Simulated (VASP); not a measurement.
Crystal: Pt.

```
Pt
1.0
     0.00000    1.96090    1.96090
     1.96090    0.00000    1.96090
     1.96090    1.96090    0.00000
Pt
1
Direct
  0.00000 0.00000 0.00000
```

- Program: VASP 6.6.1
- Task: relaxation of cell and atoms
- Functional: LDA
- Potentials or basis: VASP PAW LDA potentials, release 64 (Pt)
- Cutoff: 500 eV
- k mesh: 18 × 18 × 18
- Occupations: gaussian, width 0.1 eV
- Spin: no spin polarisation

At the start: pressure -5.5 GPa; volume 15.08 Å³/atom.

**Question.** Where does the relaxation end?

**Answer.** Over 4 steps the energy falls by 5.0 meV/atom and the volume is 14.80 Å³/atom (-1.9 %); space group Fm-3m (No. 225, to 0.1 Å) before and after.

The path:
| step | energy change (eV) | largest force (eV/Å) | pressure (GPa) | volume (Å³) |
| --- | --- | --- | --- | --- |
| 1 | 0.0000 | 0.0000 | -5.54 | 15.08 |
| 2 | 0.0447 | 0.0000 | 20.51 | 13.97 |
| 3 | -0.0050 | 0.0000 | -0.14 | 14.80 |
| 4 | -0.0050 | 0.0000 | -0.02 | 14.80 |

Final structure:
```
Pt
1.0
     0.00000    1.94850    1.94850
     1.94850    0.00000    1.94850
     1.94850    1.94850    0.00000
Pt
1
Direct
  0.00000 0.00000 0.00000
```

Timing: the LDA cell relaxation behind this took 42 s on one MPI rank of Intel Xeon 8481C. The command was `mpirun -np 1 vasp_std > vasp.out`. The host was shared with other jobs.
